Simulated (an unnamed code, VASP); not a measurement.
One calculation of GaSb, two programs

Contents of INCAR:

```
PREC = Accurate ; ENCUT = 520
EDIFF = 1E-7 ; ISMEAR = 0
SIGMA = 0.15 ; LREAL = F
LASPH = T ; NELM = 60
ALGO = Normal ; ISIF = 2
LWAVE = F ; LCHARG = T
GGA = PE ; LELF = T
LVHAR = T ; NBANDS = 16
```

The input KPOINTS:

```
Automatic mesh
0
Gamma
  14 14 14
```

The input POSCAR:

```
GaSb
1.0
    0.0000000000      3.1354750000      2.9060500000
    3.1354750000      0.0000000000      2.9060500000
    3.1354750000      3.1354750000      0.0000000000
Ga Sb
1 1
Direct
    0.0000000000      0.0000000000      0.0000000000
    0.7500000000      0.7500000000      0.7500000000
```

Input for the unnamed code:

```yaml
crystal:
  lattice:
    - [0.0, 3.135475, 2.90605]
    - [3.135475, 0.0, 2.90605]
    - [3.135475, 3.135475, 0.0]
  atoms:
    - { symbol: Ga, position: [0.0, 0.0, 0.0] }
    - { symbol: Sb, position: [0.75, 0.75, 0.75] }
basis:
  ecutwfc: 420
kpoints:
  mp_grid: { grid: [14, 14, 14] }
hamiltonian:
  xc: pbe
scf:
  occupations: { method: gaussian, width: 0.15 }
output:
  forces: true
  stress: true
  eigenvalues: true
```

Change from the starting cell: strain +0.025 along x and y, -0.050 along z, atoms carried along.

Alike in both runs: task single point; functional PBE; k mesh 14 × 14 × 14; occupations gaussian, width 0.15 eV; no spin polarisation.

|  | VASP | unnamed code |
| --- | --- | --- |
| version | VASP 6.6.1 | unnamed code |
| potentials or method | VASP PAW PBE potentials, release 64 (Ga_d, Sb) | scalar-relativistic, plane waves, PAW |
| plane-wave cutoff (eV) | 520 | 420 |
| valence electrons in the cell | 18 | 28 |

|  | VASP | unnamed code | unnamed code less VASP |
| --- | --- | --- | --- |
| gap on the k mesh at the Fermi level (eV) | 0.21 | 0.21 | 0.000 |
| least direct gap on the mesh (eV) | 0.25 | 0.25 | +0.003 |
| pressure (GPa) | 2.5 | 2.4 | -0.09 |
| traceless stress, the component that is largest in VASP (GPa) | 1.83 | 1.83 | +0.007 |

VASP's potentials hold 18 valence electrons a cell and the unnamed code's 28, so a difference there can come from the potentials and not from the codes.

Spin-orbit coupling is off throughout.

How long it took:

- unnamed code: 5.8 s of wall time on 1 thread of an AMD EPYC 9R45 (Zen 5), started by `dft run input.yaml --threads 1 --pin off --max-ram 2560MiB --backend cpu --events-out ev --progress --plain --runs-dir out`.

Each time is that of a single run on a host shared with other jobs, which can slow it. A time includes anything else that the run computed. The unnamed code was a development build. These times show the scale of the cost.
